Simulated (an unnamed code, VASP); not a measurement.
One calculation of SnO, two programs

```
Sn O
1.0
     3.82015    0.00030    0.00000
    -0.00031    3.82015    0.00000
     0.00000    0.00000   22.22608
Sn O
2 2
Cartesian
  3.8196 3.8202 4.5000
  1.9097 1.9100 6.8630
  3.8198 1.9102 5.6815
  1.9096 3.8201 5.6815
```

Alike in both runs: task single point; functional PBE; dispersion D3(BJ); k mesh 7 × 7 × 1; occupations gaussian, width 0.05 eV; no spin polarisation.

|  | VASP | unnamed code |
| --- | --- | --- |
| version | VASP 6.6.1 | unnamed code |
| potentials or method | VASP PAW PBE potentials, release 64 (Sn_d, O) | scalar-relativistic, plane waves, PAW |
| plane-wave cutoff (eV) | 520 | 420 |
| valence electrons in the cell | 40 | 40 |

The unnamed code gave:

| Item | Value |
| --- | --- |
| gap on the k mesh at the Fermi level (eV) | 3.07 |
| least direct gap on the mesh (eV) | 3.18 |
| rms of the force components (eV/Å) | 0.000 |

Task: Estimate VASP's values.

Result: gap on the k mesh at the Fermi level (eV): 3.06; least direct gap on the mesh (eV): 3.14; rms of the force components (eV/Å): 0.040.

The unnamed code's warnings: structure snapped to symmetry.

Run times:

- unnamed code: 11 s of wall time on 1 thread of an Arm Neoverse V1, started by `dft run input.yaml --threads 1 --pin off --max-ram 3072MiB --backend cpu --events-out ev --progress --plain --runs-dir out`.

Each run was timed once on a shared host, so it is rough. A run may also have computed things that aren't shown. The unnamed code was a development build.
